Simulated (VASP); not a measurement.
Write the native input for VASP 6.6.1 that does the following.

```yaml
Task: relaxation of cell and atoms
Functional: PBE
Potentials_or_basis: VASP PAW PBE potentials, release 64 (Be, Cr_pv)
Cutoff: 600 eV
k_mesh: 14 × 14 × 14
Occupations: gaussian, width 0.1 eV
Spin: no spin polarisation
Dipole_correction: no
Further_INCAR_settings: ALGO = Fast; EDIFF = 1e-07; IBRION = 2; EDIFFG = -0.01; NSW = 100; ISIF = 3
```

The structure of Be3Cr lies in POSCAR:

```
Be3Cr
1.0
    3.2722862912      0.0000000000      0.0000000000
    0.0000000000      3.2722862912      0.0000000000
    0.0000000000      0.0000000000      3.2722862912
Be Cr
3 1
Direct
    0.0000000000      0.5000000000      0.5000000000
    0.5000000000      0.0000000000      0.5000000000
    0.5000000000      0.5000000000      0.0000000000
    0.0000000000      0.0000000000      0.0000000000
```

The input as run:

INCAR

```
SYSTEM = Be3Cr
PREC = Accurate ; ENCUT = 600
EDIFF = 1E-7 ; ISMEAR = 0
SIGMA = 0.1 ; LREAL = .FALSE.
LASPH = .TRUE. ; NELM = 80
ALGO = Fast ; ISIF = 3
LWAVE = .FALSE. ; LCHARG = .FALSE.
GGA = PE ; IBRION = 2
NSW = 100 ; EDIFFG = -0.01
```

KPOINTS

```
Automatic mesh
0
G
  14 14 14
  0 0 0
```

Potentials or basis: VASP PAW PBE potentials, release 64 (Be, Cr_pv).

Command:

```console
$ cat potpaw_PBE.64/Be/POTCAR potpaw_PBE.64/Cr_pv/POTCAR > POTCAR
$ mpirun -np 1 vasp_std > vasp.out
```

It gave:

```yaml
Pressure_after_relaxing: 0.2 GPa
Band_gap_on_the_k_mesh: zero (bands 9 and 10 overlap by 2.55 eV)
```

Caveat: the relaxation stopped at its first step, so nothing moved; the run has no spin polarisation.

It took 39 s on 1 thread of Intel(R) Xeon(R) 6975P-C (Granite Rapids), on a shared host, peak memory 0.2 GiB.
